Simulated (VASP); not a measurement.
Here is a VASP 6.6.1 calculation.

INCAR

```
SYSTEM = BeCdS4
ALGO = Normal
EDIFF = 1E-6
ENCUT = 600
GGA = PE
GGA_COMPAT = .FALSE.
ISIF = 2
ISMEAR = 0
LASPH = .TRUE.
LCHARG = .FALSE.
LREAL = .FALSE.
LWAVE = .FALSE.
NBANDS = 28
NELM = 120
PREC = Accurate
SIGMA = 0.2
```

The input KPOINTS:

```
k-points
0
G
  2 4 4
  0 0 0
```

POSCAR

```
BeCdS4
1.0
    6.9408600119      0.0000000000      0.0000000000
    0.0000000000      3.4090688866      2.5286566224
    0.0000000000     -3.4090688866      2.5286566224
Be Cd S
1 1 4
Direct
    0.0000000000      0.5115107316      0.5115107316
    0.5000000000      0.5174853520      0.5174853520
    0.2173918527      0.7547836656      0.2718015426
    0.7826081473      0.2718015426      0.7547836656
    0.2173918527      0.2718015426      0.7547836656
    0.7826081473      0.7547836656      0.2718015426
```

Potentials or basis: VASP PAW PBE potentials, release 64 (Be, Cd, S).

Launch:

```sh
$ cat potpaw_PBE.64/Be/POTCAR potpaw_PBE.64/Cd/POTCAR potpaw_PBE.64/S/POTCAR > POTCAR
$ mpirun -np 1 vasp_std > vasp.out
```

(1) Estimate the band gap on the k mesh.

(2) Predict the largest force.

(3) Estimate the pressure.

## Answers

(1) zero (bands 19 and 20 overlap by 2.02 eV).

(2) 0.029 eV/Å.

(3) 0.1 GPa.

Caveat: the k points lie up to 0.45 Å⁻¹ apart, too coarse for converged energies and pressures of a metal.

Time and hardware: the PBE single point behind this (6 atoms in its input) needed 54 s on one MPI rank of Intel Xeon 8481C. The host was shared with other jobs, which can slow a run.
